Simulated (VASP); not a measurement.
A run of VASP 6.6.1:

The input INCAR:

```
PREC = Accurate
ENCUT = 600
EDIFF = 1E-6
ISMEAR = 0
SIGMA = 0.15
LREAL = False
LASPH = True
NELM = 120
ALGO = Normal
ISIF = 2
LWAVE = False
LCHARG = False
GGA = PE
NBANDS = 30
GGA_COMPAT = False
```

KPOINTS

```
regular mesh
0
Gamma
  3 3 3
```

POSCAR

```
Hg2TeF2
1.0
    2.4347902597      1.4057268118      6.3494577771
   -2.4347902597      1.4057268118      6.3494577771
    0.0000000000     -2.8114536237      6.3494577771
Hg Te F
2 1 2
Direct
    0.7674161590      0.7674161590      0.7674161590
    0.2290110578      0.2290110578      0.2290110578
    0.0902944110      0.0902944110      0.0902944110
    0.8906874111      0.8906874111      0.8906874111
    0.3368822210      0.3368822210      0.3368822210
```

Potentials or basis: VASP PAW PBE potentials, release 64 (Hg, Te, F).

Run with:

```bash
$ cat potpaw_PBE.64/Hg/POTCAR potpaw_PBE.64/Te/POTCAR potpaw_PBE.64/F/POTCAR > POTCAR
$ mpirun -np 1 vasp_std > vasp.out
```

Hardware: 1 thread of Intel Xeon 8481C, on a shared host.

Question: How long does it take, and how much memory?

Answer: Wall time 85 s on 1 thread of Intel Xeon 8481C, with other jobs on the host, peak memory 0.42 GiB. Counts: scf iterations 16, k points 6.
